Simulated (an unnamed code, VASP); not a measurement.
## ReP4Ru in VASP and in the unnamed code

```
CELL_PARAMETERS angstrom
0.00000 3.70095 3.70095
3.70095 0.00000 3.70095
3.70095 3.70095 0.00000
ATOMIC_POSITIONS crystal
Re 0.00000 0.00000 0.00000
P 0.87669 0.37444 0.37444
P 0.37444 0.37444 0.37444
P 0.37444 0.87669 0.37444
P 0.37444 0.37444 0.87669
Ru 0.75000 0.75000 0.75000
```

Change from the starting cell: species swapped into the ScCu4Sn type (F-43m, No. 216).

Alike in both runs: task relaxation of cell and atoms; functional PBE; k mesh 4 × 4 × 4; occupations gaussian, width 0.1 eV; no spin polarisation.

|  | VASP | unnamed code |
| --- | --- | --- |
| version | VASP 6.6.1 | unnamed code |
| potentials or method | VASP PAW PBE potentials, release 64 (Re, P, Ru_pv), cutoff 600 eV | scalar-relativistic, plane waves, PAW |
| valence electrons in the cell | 41 | 51 |

```csv
,VASP,unnamed code,unnamed code less VASP
"gap on the k mesh at the Fermi level, each at its own relaxed structure (eV)",none,none,-
relaxed volume (Å³/atom),13.55,13.56,+0.009
relaxed length of the cell vector where the two differ most in proportion (Å),4.863,4.864,+0.0011
```

A gap of «none» marks a metal or a gap that the smearing closes. VASP's potentials hold 41 valence electrons a cell and the unnamed code's 51, so a difference there can come from the potentials and not from the codes.

The k mesh is coarse, so the values compare programs but aren't converged. Spin-orbit coupling is off throughout. Noted on VASP's run: the volume moved by over 15 %.

Run times:

- unnamed code: 5.5 s of wall time on 1 thread of an AMD EPYC 9R45 (Zen 5), started by `dft run input.yaml --threads 1 --pin off --max-ram 2560MiB --backend cpu --events-out ev --progress --plain --runs-dir out`.

Each time is that of a single run on a host shared with other jobs, which can slow it. The unnamed code's time covers its whole relaxation, of 6 steps. The unnamed code was a development build.
